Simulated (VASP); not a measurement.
# HfC (Fm-3m) in VASP: further runs

HfC is run at these levels: LDA; tasks: single point, relaxation of cell and atoms.

All numbers are computed with VASP 6.6.1; they aren't measurements. Logs are shortened: lines on timing, memory, paths and dates and some standing lists are left out, and cuts for length are marked.

**1. The cell of the first run**

Symmetry: Fm-3m, No. 225, cubic system. Conventional cell: a = 4.620 Å, b = 4.620 Å, c = 4.620 Å, α = 90.00°, β = 90.00°, γ = 90.00°. Within 3.1 Å of Hf (site symmetry m-3m) lie 6 C at 2.31 Å. Within 3.1 Å of C (site symmetry m-3m) lie 6 Hf at 2.31 Å.

**2. Single point, LDA**

File INCAR:

```
PREC     = Accurate       # precision mode
ENCUT    = 600            # plane-wave cutoff, eV
EDIFF    = 1E-6           # SCF threshold, eV
ISMEAR   = 0              # smearing method
SIGMA    = 0.1            # smearing width, eV
LREAL    = False          # projectors in reciprocal space
LASPH    = True           # aspherical terms in the spheres
NELM     = 120            # most SCF steps
ALGO     = Normal         # electronic algorithm
ISIF     = 2              # what is computed and relaxed
LWAVE    = False          # write WAVECAR
LCHARG   = False          # write CHGCAR
NBANDS   = 14             # bands
GGA_COMPAT= False
```

File KPOINTS:

```
regular mesh
0
Gamma
  6 6 6
```

File POSCAR:

```
HfC
1.0
    0.0000000000      2.3100000000      2.3100000000
    2.3100000000      0.0000000000      2.3100000000
    2.3100000000      2.3100000000      0.0000000000
Hf C
1 1
Direct
    0.0000000000      0.0000000000      0.0000000000
    0.5000000000      0.5000000000      0.5000000000
```

Potentials or basis: VASP PAW LDA potentials, release 64 (Hf_pv, C).

Started as:

```bash
$ cat potpaw_LDA.64/Hf_pv/POTCAR potpaw_LDA.64/C/POTCAR > POTCAR
$ mpirun -np 1 vasp_std > vasp.out
```

OUTCAR:

```text
PREC = Accurate
   ENCUT = 600
   EDIFF = 1E-6
   ISMEAR = 0
   LREAL = False
   LASPH = True
   NELM = 120
   ISIF = 2

 ion  position               nearest neighbor table
   1  0.000  0.000  0.000-   2 2.31   2 2.31   2 2.31   2 2.31   2 2.31   2 2.31
   2  0.500  0.500  0.500-   1 2.31   1 2.31   1 2.31   1 2.31   1 2.31   1 2.31

  LATTYP: Found a face centered cubic cell.
 ALAT       =     4.6200000000

  Lattice vectors:

 A1 = (   0.0000000000,   2.3100000000,   2.3100000000)
 A2 = (   2.3100000000,   0.0000000000,   2.3100000000)
 A3 = (   2.3100000000,   2.3100000000,   0.0000000000)

Analysis of symmetry for initial positions (statically):
=====================================================================
 Subroutine PRICEL returns:
 Original cell was already a primitive cell.

 Routine SETGRP: Setting up the symmetry group for a
 face centered cubic supercell.

 Subroutine GETGRP returns: Found 48 space group operations
 (whereof 48 operations were pure point group operations)
 out of a pool of 48 trial point group operations.

The static configuration has the point symmetry O_h .

Analysis of symmetry for dynamics (positions and initial velocities):
=====================================================================
 Subroutine PRICEL returns:
 Original cell was already a primitive cell.

 Routine SETGRP: Setting up the symmetry group for a
 face centered cubic supercell.

 Subroutine GETGRP returns: Found 48 space group operations
 (whereof 48 operations were pure point group operations)
 out of a pool of 48 trial point group operations.

The dynamic configuration has the point symmetry O_h .

 Subroutine INISYM returns: Found 48 space group operations
 (whereof 48 operations are pure point group operations),
 and found     1 'primitive' translations

----------------------------------------------------------------------------------------

                                     Primitive cell

  volume of cell :      24.6528

  direct lattice vectors                    reciprocal lattice vectors
     0.000000000  2.310000000  2.310000000    -0.216450216  0.216450216  0.216450216
     2.310000000  0.000000000  2.310000000     0.216450216 -0.216450216  0.216450216
     2.310000000  2.310000000  0.000000000     0.216450216  0.216450216 -0.216450216

  length of vectors
     3.266833329  3.266833329  3.266833329     0.374902772  0.374902772  0.374902772

  position of ions in fractional coordinates (direct lattice)
     0.000000000  0.000000000  0.000000000
[... 79 lines left out ...]
   PSTRESS=    0.0 pullay stress
   NELECT =      14.0000    total number of electrons
   NUPDOWN=      -1.0000    fix difference up-down
   EMIN   =  10.00;   EMAX   =-10.00  energy-range for DOS
   EFERMI =   0.00;   METHOD = LEGACY
   ISMEAR =     0;   SIGMA  =   0.10  broadening in eV -4-tet -1-fermi 0-gaus
   EFERMI_NEDOS =   21; number of points for ismear=-14 and -15
   IALGO  =     38    algorithm
   IMIX   =      4    mixing-type and parameters
     AMIX     =   0.40;   BMIX     =  1.00
     AMIX_MAG =   1.60;   BMIX_MAG =  1.00
  volume/ion in A,a.u.               =      12.33        83.18
  Fermi-wavevector in a.u.,A,eV,Ry     =   1.355696  2.561893 25.006293  1.837911
  Thomas-Fermi vector in A             =   2.482761
   LORBIT       =      0    0 simple, 1 ext, 2 COOP (PROOUT), +10 PAW based schemes
   GGA     = CA    functional components
   LHFCALC =     F    Hartree Fock is set to
   AEXX    =    0.0000 exact exchange contribution
   IVDW    =     0    specifies the selected vdW correction
   LEPSILON=     F    determine dielectric tensor
   LRPA    =     F    only Hartree local field effects (RPA)
 non-spin polarized calculation
 Gauss-broadening in eV      SIGMA  =   0.10
  energy-cutoff  :      600.00
  volume of cell :       24.65
 maximum number of plane-waves:       869
 NGX is ok and might be reduce to    28
   NGX = 13   NGY = 13   NGZ = 13

 number of electron      14.0000000 magnetization

 Free energy of the ion-electron system (eV)
  ---------------------------------------------------
  ext. energy  EPLUGINS =         0.00000000
  ---------------------------------------------------
  free energy    TOTEN  =       -22.86759543 eV

  energy without entropy =      -22.86618865  energy(sigma->0) =      -22.86689204

 E-fermi :   5.8893     XC(G=0): -12.5815

 val. band max:        5.7676056648   @ k =   0.1667   0.1667   0.0000
 cond. band min:       5.9841686605   @ k =   0.5000   0.5000   0.0000
 fundamental gap:      0.2165629957
 Fermi energy:         5.8893020117

 k-point     1 :       0.0000    0.0000    0.0000
  band No.  band energies     occupation
      1     -23.3096      2.00000
      2     -23.3096      2.00000
      3     -23.3096      2.00000
      4      -6.2320      2.00000
      5       7.0499      0.00000
      6       7.0499      0.00000
      7       7.0499      0.00000
      8       7.3059      0.00000
      9       7.3059      0.00000
     10       7.3059      0.00000
     11       9.3837      0.00000
     12       9.3837      0.00000
     13      13.1919      0.00000
     14      17.0994      0.00000
[... 241 lines left out ...]
      1     -23.8656      2.00000
      2     -23.6665      2.00000
      3     -23.5753      2.00000
      4      -3.7387      2.00000
      5       3.3747      2.00000
      6       3.4743      2.00000
      7       3.6165      2.00000
      8       8.0177      0.00000
      9      11.2796      0.00000
     10      12.7891      0.00000
     11      12.8799      0.00000
     12      14.7025      0.00000
     13      17.8004      0.00000
     14      18.9912      0.00000

------------------------ aborting loop because EDIFF is reached ----------------------------------------

  FORCE on cell =-STRESS in cart. coord.  units (eV):
  Direction    XX          YY          ZZ          XY          YZ          ZX
  --------------------------------------------------------------------------------------
  -------------------------------------------------------------------------------------
  Total       -1.1103255     -1.1103255     -1.1103255      0.0000000     -0.0000000      0.0000000
  in kB      -72.1597383    -72.1597383    -72.1597383      0.0000000     -0.0000000      0.0000000
  external PRESSURE =     -72.1597383 kB  Pullay stress =       0.0000000 kB

 VOLUME and BASIS-vectors are now :
 -----------------------------------------------------------------------------
  energy-cutoff  :      600.00
  volume of cell :       24.65
      direct lattice vectors                 reciprocal lattice vectors
     0.000000000  2.310000000  2.310000000    -0.216450216  0.216450216  0.216450216
     2.310000000  0.000000000  2.310000000     0.216450216 -0.216450216  0.216450216
     2.310000000  2.310000000  0.000000000     0.216450216  0.216450216 -0.216450216

 POSITION                                       TOTAL-FORCE (eV/Angst)
 -----------------------------------------------------------------------------------
      0.00000      0.00000      0.00000         0.000000     -0.000000      0.000000
      2.31000      2.31000      2.31000        -0.000000      0.000000     -0.000000
 -----------------------------------------------------------------------------------
    total drift:                                0.000000      0.000000      0.000000

  FREE ENERGIE OF THE ION-ELECTRON SYSTEM (eV)
  ---------------------------------------------------
  free  energy   TOTEN  =       -22.8675954322 eV

  energy  without entropy=      -22.8661886497  energy(sigma->0) =      -22.86689204
```

Run time: 3.5 s. Hardware: 1 thread of Intel Xeon 6975P-C (Granite Rapids), shared host; peak memory 0.14 GiB.

What came out:

```yaml
Free_energy: -22.8676 eV
Pressure: -7.2 GPa
Band_gap_on_the_k_mesh: zero (bands 7 and 8 overlap by 1.36 eV)
```

Caveat: the k points lie up to 0.39 Å⁻¹ apart, too coarse for converged energies and pressures of a metal; spin-orbit coupling is left out, which moves the levels of the heavy elements.

**3. Single point, LDA**

This run uses another cell than the first one, of 11.95 Å³/atom.

File INCAR:

```
PREC     = Accurate       # precision mode
ENCUT    = 600            # plane-wave cutoff, eV
EDIFF    = 1E-6           # SCF threshold, eV
ISMEAR   = 0              # smearing method
SIGMA    = 0.1            # smearing width, eV
LREAL    = F              # projectors in reciprocal space
LASPH    = T              # aspherical terms in the spheres
NELM     = 120            # most SCF steps
ALGO     = Normal         # electronic algorithm
ISIF     = 2              # what is computed and relaxed
LWAVE    = F              # write WAVECAR
LCHARG   = F              # write CHGCAR
GGA      = CA             # functional
NBANDS   = 14             # bands
GGA_COMPAT= F
```

File KPOINTS:

```
regular mesh
0
Gamma
  16 16 16
```

File POSCAR:

```
HfC
1.0
    0.0000000000      2.2863697056      2.2863697056
    2.2863697056      0.0000000000      2.2863697056
    2.2863697056      2.2863697056      0.0000000000
Hf C
1 1
Direct
    0.0000000000      0.0000000000      0.0000000000
    0.5000000000      0.5000000000      0.5000000000
```

Potentials or basis: VASP PAW LDA potentials, release 64 (Hf_pv, C).

Started as:

```bash
$ cat potpaw_LDA.64/Hf_pv/POTCAR potpaw_LDA.64/C/POTCAR > POTCAR
$ mpirun -np 1 vasp_std > vasp.out
```

Wall time 25 s (1 thread of Intel Xeon 6975P-C (Granite Rapids), shared host); peak memory 0.19 GiB.

The run converged. Its results:

* Free energy: -22.8960 eV
* Pressure: 0.5 GPa
* Band gap on the k mesh: zero (bands 7 and 8 overlap by 1.47 eV)

Levels at points of the mesh, in eV from the Fermi level:
| k point | band 5 | band 6 | band 7 | band 8 | band 9 | band 10 |
| --- | --- | --- | --- | --- | --- | --- |
| (0.00, 0.00, 0.00) | 1.07 | 1.07 | 1.07 | 1.33 | 1.33 | 1.33 |
| (0.50, 0.00, 0.00) | -6.34 | -3.15 | -3.15 | 5.52 | 5.52 | 6.04 |
| (0.50, 0.50, 0.00) | -2.41 | -1.99 | 0.03 | 0.03 | 5.56 | 7.05 |

Caveat: spin-orbit coupling is left out, which moves the levels of the heavy elements.

**4. Relaxation of cell and atoms, LDA**

File INCAR:

```
SYSTEM = HfC
PREC = Accurate
ENCUT = 600
EDIFF = 1E-7
ISMEAR = 0
SIGMA = 0.1
LREAL = .False.
LASPH = .True.
NELM = 120
ALGO = Normal
ISIF = 3
LWAVE = .False.
LCHARG = .False.
GGA = CA
IBRION = 2
NSW = 100
EDIFFG = -0.002
GGA_COMPAT = .False.
NELMIN = 4
```

File KPOINTS:

```
regular mesh
0
Gamma
  16 16 16
  0 0 0
```

File POSCAR:

```
HfC
1.0
    0.0000000000      2.3100000000      2.3100000000
    2.3100000000      0.0000000000      2.3100000000
    2.3100000000      2.3100000000      0.0000000000
Hf C
1 1
Direct
    0.0000000000      0.0000000000      0.0000000000
    0.5000000000      0.5000000000      0.5000000000
```

Started as:

```bash
$ cat potpaw_LDA.64/Hf_pv/POTCAR potpaw_LDA.64/C/POTCAR > POTCAR
$ mpirun -np 1 vasp_std > vasp.out
```

Wall time 68 s (1 thread of Intel Xeon 6975P-C (Granite Rapids), shared host); peak memory 0.19 GiB.

It converged, with:

```yaml
Free_energy: -22.8968 eV
Relaxed_volume: 11.98 Å³/atom
Relaxed_cell: a = 3.236 Å, b = 3.236 Å, c = 3.236 Å, α = 60.00°, β = 60.00°, γ = 60.00°
Space_group_after_relaxing_to_0.1_Å: Fm-3m (No. 225)
Energy_gained_by_relaxing: 8.1 meV/atom
Ionic_steps: 6
Pressure_after_relaxing: 0.0 GPa
Band_gap_on_the_k_mesh: zero (bands 7 and 8 overlap by 1.46 eV)
```

Step by step:
| step | energy change (eV) | largest force (eV/Å) | pressure (GPa) | volume (Å³) |
| --- | --- | --- | --- | --- |
| 1 | 0.0000 | 0.0000 | -7.26 | 24.65 |
| 2 | 0.0417 | 0.0000 | 15.70 | 22.71 |
| 3 | -0.0163 | 0.0000 | -0.12 | 23.96 |
| 4 | -0.0163 | 0.0000 | 0.03 | 23.95 |
| 5 | -0.0163 | 0.0000 | -0.06 | 23.96 |
| 6 | -0.0163 | 0.0000 | 0.00 | 23.95 |

Final structure:
```cif
data_structure
_symmetry_space_group_name_H-M 'P 1'
_symmetry_Int_Tables_number 1
_cell_length_a 3.2355
_cell_length_b 3.2355
_cell_length_c 3.2355
_cell_angle_alpha 60.000
_cell_angle_beta 60.000
_cell_angle_gamma 60.000
_cell_volume 23.95
loop_
_atom_site_label
_atom_site_type_symbol
_atom_site_fract_x
_atom_site_fract_y
_atom_site_fract_z
_atom_site_occupancy
Hf1 Hf 0.00000 0.00000 0.00000 1
C1 C 0.50000 0.50000 0.50000 1
```

Levels at points of the mesh, in eV from the Fermi level:
| k point | band 3 | band 4 | band 5 | band 6 | band 7 | band 8 | band 9 | band 10 | band 11 |
| --- | --- | --- | --- | --- | --- | --- | --- | --- | --- |
| (0.00, 0.00, 0.00) | -29.15 | -12.37 | 1.07 | 1.07 | 1.07 | 1.33 | 1.33 | 1.33 | 3.49 |
| (0.50, 0.00, 0.00) | -29.23 | -8.24 | -6.33 | -3.14 | -3.14 | 5.51 | 5.51 | 6.03 | 6.90 |
| (0.50, 0.50, 0.00) | -29.43 | -10.43 | -2.42 | -1.98 | 0.02 | 0.02 | 5.55 | 7.04 | 7.04 |

Caveat: spin-orbit coupling is left out, which moves the levels of the heavy elements.

**5. Overview**

| task | cell | k mesh | gap on the mesh (eV) | pressure (GPa) |
| --- | --- | --- | --- | --- |
| single point | a = 3.267 Å, angles 60.0°, 2 atoms | 6 × 6 × 6 | none | -7.2 |
| single point | a = 3.233 Å, angles 60.0°, 2 atoms | 16 × 16 × 16 | none | 0.5 |
| relaxation of cell and atoms | relaxed from a = 3.267 Å, angles 60.0°, 2 atoms | 16 × 16 × 16 | none | 0.0 |

Alike in all rows: level LDA; potentials or basis VASP PAW LDA potentials, release 64 (Hf_pv, C); no spin polarisation; cutoff (eV) 600; smearing gaussian 0.1 eV.

Caveats: some runs use coarse meshes; spin-orbit coupling is left out, which moves the levels of the heavy elements.

Absolute energies hang on the potentials; compare differences alone.

The gap in the log of VASP goes by the Fermi energy; the results here count the filled bands.